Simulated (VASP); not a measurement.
Here is a VASP 6.6.1 calculation.

INCAR

```
PREC = Accurate ; ENCUT = 520
EDIFF = 1E-8 ; ISMEAR = -1
SIGMA = 0.05 ; LREAL = False
LASPH = True ; NELM = 120
ALGO = Normal ; ISIF = 2
LWAVE = False ; LCHARG = False
GGA = PE ; LEFG = True
NBANDS = 11 ; GGA_COMPAT = False
```

KPOINTS

```
Automatic mesh
0
Gamma
  9 9 9
```

File POSCAR:

```
Mg2Si
1.0
    0.0000000000      3.2576629676      3.2576629676
    3.2576629676      0.0000000000      3.2576629676
    3.2576629676      3.2576629676      0.0000000000
Mg Si
2 1
Direct
    0.2500000000      0.2500000000      0.2500000000
    0.7500000000      0.7500000000      0.7500000000
    0.0000000000      0.0000000000      0.0000000000
```

Potentials or basis: VASP PAW PBE potentials, release 64 (Mg, Si).

Launch:

```sh
$ cat potpaw_PBE.64/Mg/POTCAR potpaw_PBE.64/Si/POTCAR > POTCAR
$ mpirun -np 1 vasp_std > vasp.out
```

Q: What does it give for the band gap on the k mesh?

A: 0.34 eV (least direct gap 1.43 eV).

Q: Estimate the pressure.

A: -3.4 GPa.

Caveat: the cell stands under tension; semilocal functionals underestimate gaps, and a narrow one can read as zero; an odd mesh through Γ misses points on the zone boundary, where band edges can lie.

The VASP run behind this (3 atoms in its input) took 23 s of wall time on one MPI rank of Intel Xeon Platinum 8375C (Ice Lake). The host was shared with other jobs.
